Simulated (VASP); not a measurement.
# BeS in VASP: notebook, part 2 of 2

VASP 6.6.1.

### Step 3. Single point, PBE (shear xy strain +2.5%)

The input, INCAR:

```
SYSTEM = BeS
PREC     = Accurate       ! precision mode
ENCUT    = 520            ! plane-wave cutoff, eV
EDIFF    = 1E-6           ! SCF threshold, eV
ISMEAR   = -1             ! smearing method
SIGMA    = 0.02           ! smearing width, eV
LREAL    = .FALSE.        ! projectors in reciprocal space
LASPH    = .TRUE.         ! aspherical terms in the spheres
NELM     = 100            ! most SCF steps
ALGO     = Normal         ! electronic algorithm
ISIF     = 2              ! what is computed and relaxed
LWAVE    = .FALSE.        ! write WAVECAR
LCHARG   = .FALSE.        ! write CHGCAR
GGA      = PE             ! functional
NBANDS   = 11             ! bands
```

The input, KPOINTS:

```
regular mesh
0
G
  10 10 10
  0 0 0
```

The input, POSCAR:

```
BeS
1.0
    0.0304288279      2.4343062304      2.4343062304
    2.4343062304      0.0304288279      2.4343062304
    2.4647350582      2.4647350582     -0.0000000001
Be S
1 1
Direct
    0.0012198317      0.0012198317     -0.0012198317
    0.2487801683      0.2487801683      0.2512198317
```

Potentials or basis: VASP PAW PBE potentials, release 64 (Be, S).

The run is started by

```bash
> cat potpaw_PBE.64/Be/POTCAR potpaw_PBE.64/S/POTCAR > POTCAR
> mpirun -np 1 vasp_std > vasp.out
```

OUTCAR:

```text
SYSTEM = BeS
   PREC = Accurate
   ENCUT = 520
   EDIFF = 1E-6
   ISMEAR = -1
   LREAL = .FALSE.
   LASPH = .TRUE.
   NELM = 100
   ISIF = 2
   GGA = PE

 ion  position               nearest neighbor table
   1  0.001  0.001  0.999-   2 2.10   2 2.10   2 2.12   2 2.12
   2  0.249  0.249  0.251-   1 2.10   1 2.10   1 2.12   1 2.12

  LATTYP: Found a body centered orthorhombic cell.
 ALAT       =     3.3995960249
 B/A-ratio  =     1.0253164557
 C/A-ratio  =     1.4321149999

  Lattice vectors:

 A1 = (   2.4343062303,   0.0304288278,  -2.4343062305)
 A2 = (  -2.4343062304,  -0.0304288279,  -2.4343062304)
 A3 = (   0.0304288279,   2.4343062304,   2.4343062304)

Analysis of symmetry for initial positions (statically):
=====================================================================
 Subroutine PRICEL returns:
 Original cell was already a primitive cell.

 Routine SETGRP: Setting up the symmetry group for a
 body centered orthorhombic supercell.

 Subroutine GETGRP returns: Found  4 space group operations
 (whereof  4 operations were pure point group operations)
 out of a pool of  8 trial point group operations.

The static configuration has the point symmetry C_2v.

Analysis of symmetry for dynamics (positions and initial velocities):
=====================================================================
 Subroutine PRICEL returns:
 Original cell was already a primitive cell.

 Routine SETGRP: Setting up the symmetry group for a
 body centered orthorhombic supercell.

 Subroutine GETGRP returns: Found  4 space group operations
 (whereof  4 operations were pure point group operations)
 out of a pool of  8 trial point group operations.

The dynamic configuration has the point symmetry C_2v.

 Subroutine INISYM returns: Found  4 space group operations
 (whereof  4 operations are pure point group operations),
 and found     1 'primitive' translations

----------------------------------------------------------------------------------------

                                     Primitive cell

  volume of cell :      28.8461

  direct lattice vectors                    reciprocal lattice vectors
     0.030428828  2.434306230  2.434306230    -0.207997296  0.207997296  0.205397330
     2.434306230  0.030428828  2.434306230     0.207997296 -0.207997296  0.205397330
     2.464735058  2.464735058 -0.000000000     0.202861560  0.202861560 -0.205397330

  length of vectors
     3.442763361  3.442763361  3.485661747     0.358767074  0.358767074  0.352836632

  position of ions in fractional coordinates (direct lattice)
     0.001219832  0.001219832  0.998780168
     0.248780168  0.248780168  0.251219832

  ion indices of the primitive-cell ions
   primitive index   ion index
                 1           1
                 2           2

----------------------------------------------------------------------------------------

 KPOINTS: regular mesh

Automatic generation of k-mesh.
 Grid dimensions read from file:
 generate k-points for:   10   10   10

 Generating k-lattice:

  Cartesian coordinates                     Fractional coordinates (reciprocal lattice)
    -0.020799730  0.020799730  0.020539733     0.100000000  0.000000000  0.000000000
     0.020799730 -0.020799730  0.020539733     0.000000000  0.100000000  0.000000000
     0.020286156  0.020286156 -0.020539733     0.000000000  0.000000000  0.100000000

  Length of vectors
     0.035876707  0.035876707  0.035283663

  Shift w.r.t. Gamma in fractional coordinates (k-lattice)
     0.000000000  0.000000000  0.000000000

 Subroutine IBZKPT returns following result:
 ===========================================

 Found    171 irreducible k-points:

 Following reciprocal coordinates:
            Coordinates               Weight
  0.000000  0.000000  0.000000      1.000000
  0.100000  0.000000 -0.000000      4.000000
  0.200000  0.000000 -0.000000      4.000000
  0.300000  0.000000 -0.000000      4.000000
  0.400000  0.000000 -0.000000      4.000000
  0.500000  0.000000 -0.000000      2.000000
[... 16 lines left out ...]
  0.300000  0.300000 -0.000000      2.000000
  0.400000  0.300000 -0.000000      4.000000
 [... further k-points ...]
   k-points           NKPTS =    171   k-points in BZ     NKDIM =    171   number of bands    NBANDS=     11
   number of dos      NEDOS =    301   number of ions     NIONS =      2
   total plane-waves  NPLWV =  21952
   dimension x,y,z NGX =    28 NGY =   28 NGZ =   28
   dimension x,y,z NGXF=    56 NGYF=   56 NGZF=   56
   ions per type =               1   1
   NGX,Y,Z   is equivalent  to a cutoff of  13.52, 13.52, 13.35 a.u.
   NGXF,Y,Z  is equivalent  to a cutoff of  27.04, 27.04, 26.71 a.u.
 SYSTEM =  BeS
   PREC   = accura    normal or accurate (medium, high low for compatibility)
   ISTART =      0    job   : 0-new  1-cont  2-samecut
   ICHARG =      2    charge: 1-file 2-atom 10-const
   ISPIN  =      1    spin polarized calculation?
   LNONCOLLINEAR =      F non collinear calculations
   LSORBIT =      F    spin-orbit coupling
   LASPH  =      T    aspherical Exc in radial PAW
   ENCUT  =  520.0 eV  38.22 Ry    6.18 a.u.   6.40  6.40  6.48*2*pi/ulx,y,z
   NELM   =    100;   NELMIN=  2; NELMDL= -5     # of ELM steps
   EDIFF  = 0.1E-05   stopping-criterion for ELM
   LREAL  =      F    real-space projection
[... 7 lines left out ...]
   TEBEG  =    0.0;   TEEND  =   0.0 temperature during run
   PSTRESS=    0.0 pullay stress
   NELECT =       8.0000    total number of electrons
   NUPDOWN=      -1.0000    fix difference up-down
   EMIN   =  10.00;   EMAX   =-10.00  energy-range for DOS
   EFERMI =   0.00;   METHOD = LEGACY
   ISMEAR =    -1;   SIGMA  =   0.02  broadening in eV -4-tet -1-fermi 0-gaus
   EFERMI_NEDOS =   21; number of points for ismear=-14 and -15
   IALGO  =     38    algorithm
   IMIX   =      4    mixing-type and parameters
     AMIX     =   0.40;   BMIX     =  1.00
     AMIX_MAG =   1.60;   BMIX_MAG =  1.00
  volume/ion in A,a.u.               =      14.42        97.33
  Fermi-wavevector in a.u.,A,eV,Ry     =   1.067601  2.017473 15.507533  1.139772
  Thomas-Fermi vector in A             =   2.203222
   LORBIT       =      0    0 simple, 1 ext, 2 COOP (PROOUT), +10 PAW based schemes
   GGA     = PE    functional components
   LHFCALC =     F    Hartree Fock is set to
   AEXX    =    0.0000 exact exchange contribution
   IVDW    =     0    specifies the selected vdW correction
   LEPSILON=     F    determine dielectric tensor
   LRPA    =     F    only Hartree local field effects (RPA)
 non-spin polarized calculation
  energy-cutoff  :      520.00
  volume of cell :       28.85
 maximum number of plane-waves:       790
 NGX is ok and might be reduce to    28
   NGX = 13   NGY = 13   NGZ = 13

 number of electron       7.9999999 magnetization

 Free energy of the ion-electron system (eV)
  ---------------------------------------------------
  ext. energy  EPLUGINS =         0.00000000
  ---------------------------------------------------
  free energy    TOTEN  =       -10.00860476 eV

  energy without entropy =      -10.00860476  energy(sigma->0) =      -10.00860476

 E-fermi :   4.5727     XC(G=0):  -9.6841

 val. band max:        4.1501890892   @ k =   0.0000   0.0000   0.0000
 cond. band min:       7.1753199721   @ k =   0.5000   0.5000  -0.0000
 fundamental gap:      3.0251308829
 Fermi energy:         4.5726772652

 k-point     1 :       0.0000    0.0000    0.0000
  band No.  band energies     occupation
      1      -9.5589      2.00000
      2       3.9734      2.00000
      3       4.0544      2.00000
      4       4.1502      2.00000
      5       9.5558      0.00000
      6       9.5729      0.00000
      7       9.8986      0.00000
      8      10.0282      0.00000
      9      16.8488      0.00000
     10      16.8592      0.00000
     11      18.8480      0.00000

 k-point     2 :       0.1000    0.0000   -0.0000
  band No.  band energies     occupation
      1      -9.4434      2.00000
      2       3.3081      2.00000
      3       3.8412      2.00000
      4       3.9476      2.00000
      5       9.5457      0.00000
      6       9.8200      0.00000
      7      10.0690      0.00000
      8      10.9092      0.00000
      9      16.2959      0.00000
     10      16.3455      0.00000
     11      18.7687      0.00000
[... 295 lines left out ...]
 k-point    24 :       0.4000    0.3000   -0.0000
  band No.  band energies     occupation
      1      -7.9889      2.00000
      2      -0.0425      2.00000
      3       1.7518      2.00000
      4       1.7605      2.00000
      5       8.0816      0.00000
      6      10.0120      0.00000
      7      14.1431      0.00000
      8      14.2707      0.00000
      9      17.6986      0.00000
     10      19.3643      0.00000
     11      20.7311      0.00000

 [... further k-points ...]
[... 5 lines left out ...]
  --------------------------------------------------------------------------------------
  -------------------------------------------------------------------------------------
  Total        0.0901847      0.0901847      0.0796351     -0.3771006      0.0000000      0.0000000
  in kB        5.0090563      5.0090563      4.4231053    -20.9449822      0.0000000      0.0000000
  external PRESSURE =       4.8137393 kB  Pullay stress =       0.0000000 kB

 VOLUME and BASIS-vectors are now :
 -----------------------------------------------------------------------------
  energy-cutoff  :      520.00
  volume of cell :       28.85
      direct lattice vectors                 reciprocal lattice vectors
     0.030428828  2.434306230  2.434306230    -0.207997296  0.207997296  0.205397330
     2.434306230  0.030428828  2.434306230     0.207997296 -0.207997296  0.205397330
     2.464735058  2.464735058 -0.000000000     0.202861560  0.202861560 -0.205397330

 POSITION                                       TOTAL-FORCE (eV/Angst)
 -----------------------------------------------------------------------------------
      2.46474      2.46474      0.00594         0.000000      0.000000      0.007003
      1.23237      1.23237      1.21121        -0.000000     -0.000000     -0.007003
 -----------------------------------------------------------------------------------
    total drift:                               -0.000000     -0.000000     -0.000059

  FREE ENERGIE OF THE ION-ELECTRON SYSTEM (eV)
  ---------------------------------------------------
  free  energy   TOTEN  =       -10.0086047583 eV

  energy  without entropy=      -10.0086047583  energy(sigma->0) =      -10.00860476
```

Run time: 22 s. Hardware: 1 thread of Intel Xeon 6975P-C (Granite Rapids), shared host; peak memory 0.18 GiB.

What came out:

```yaml
Free_energy: -10.0086 eV
Pressure: 0.5 GPa
Largest_force: 0.007 eV/Å
Band_gap_on_the_k_mesh: 3.03 eV, indirect (least direct gap 5.41 eV)
```

Forces on the atoms (eV/Å):
```
Be   0.000  0.000  0.007
S    0.000  0.000 -0.007
```

Stress tensor (GPa, compression positive):
```
 0.50 -2.09  0.00
-2.09  0.50  0.00
 0.00  0.00  0.44
```

Caveat: the cell differs from its parent crystal (shear xy strain +2.5%).

### Step 4. Single point, r2SCAN (shear xy strain +2.5%)

POSCAR is that of step 3.

The input, INCAR.step1:

```
PREC = Accurate
ENCUT = 520
ISMEAR = 0
SIGMA = 0.01
LREAL = False
LASPH = True
NELM = 60
NBANDS = 11
GGA = PE
ALGO = Normal
EDIFF = 1E-4
LWAVE = True
LCHARG = False
```

The input, INCAR.step2:

```
PREC = Accurate
ENCUT = 520
EDIFF = 1E-6
ISMEAR = 0
SIGMA = 0.01
LREAL = False
LASPH = True
NELM = 60
ALGO = Normal
ISIF = 2
LWAVE = False
LCHARG = False
METAGGA = R2SCAN
LMIXTAU = True
NBANDS = 11
ISTART = 1
```

The input, KPOINTS:

```
regular mesh
0
Gamma
  10 10 10
```

The run is started by

```bash
> cat potpaw_PBE.64/Be/POTCAR potpaw_PBE.64/S/POTCAR > POTCAR
> cp INCAR.step1 INCAR
> mpirun -np 1 vasp_std > vasp.out
> cp INCAR.step2 INCAR
> mpirun -np 1 vasp_std > vasp.out
```

It took 1.9 min on 1 thread of Intel Xeon 6975P-C (Granite Rapids), shared host; peak memory 0.18 GiB.

The run converged. Its results:

- Free energy: -14.7818 eV
- Pressure: 0.3 GPa
- Band gap on the k mesh: 3.48 eV, indirect (least direct gap 6.00 eV)

Stress tensor (GPa, compression positive):
```
 0.33 -2.17  0.00
-2.17  0.33  0.00
 0.00  0.00  0.26
```

Levels at points of the mesh, in eV from the valence-band top:
| k point | band 1 | band 2 | band 3 | band 4 | band 5 | band 6 | band 7 | band 8 |
| --- | --- | --- | --- | --- | --- | --- | --- | --- |
| (0.00, 0.00, 0.00) | -14.32 | -0.19 | -0.10 | 0.00 | 6.00 | 6.04 | 6.34 | 6.62 |
| (0.50, 0.00, 0.00) | -12.62 | -5.97 | -1.23 | -1.18 | 5.85 | 6.92 | 7.06 | 11.85 |
| (0.50, 0.50, 0.00) | -12.11 | -5.23 | -2.93 | -2.61 | 3.48 | 5.32 | 13.60 | 13.76 |
| (0.00, 0.00, 0.50) | -12.72 | -5.99 | -1.10 | -1.04 | 6.06 | 7.04 | 7.19 | 11.95 |
| (0.50, 0.00, 0.50) | -12.11 | -5.23 | -2.77 | -2.77 | 3.50 | 5.30 | 13.64 | 13.65 |

Caveat: the cell differs from its parent crystal (shear xy strain +2.5%); the PAW data sets were made with another functional, which shifts forces and pressure a little. A k mesh can miss the band edges.

### Step 5. The runs side by side

```csv
level,cell,smearing,gap on the mesh (eV),pressure (GPa)
r2SCAN,"a = 3.431, b = 3.431, c = 3.339 Å, angles 60.9, 60.9, 58.2°, 2 atoms",gaussian 0.01 eV,3.26,4.3
PBE,"a = 3.443, b = 3.443, c = 3.486 Å, angles 59.6, 59.6, 59.2°, 2 atoms",fermi-dirac 0.02 eV,3.03,0.5
r2SCAN,"a = 3.443, b = 3.443, c = 3.486 Å, angles 59.6, 59.6, 59.2°, 2 atoms",gaussian 0.01 eV,3.48,0.3
```

Alike in all rows: task single point; potentials or basis VASP PAW PBE potentials, release 64 (Be, S); no spin polarisation; k mesh 10 × 10 × 10; cutoff (eV) 520.

Caveats: the PAW data sets were made with another functional, which shifts forces and pressure a little (some runs).

Absolute energies hang on the potentials; compare differences alone.
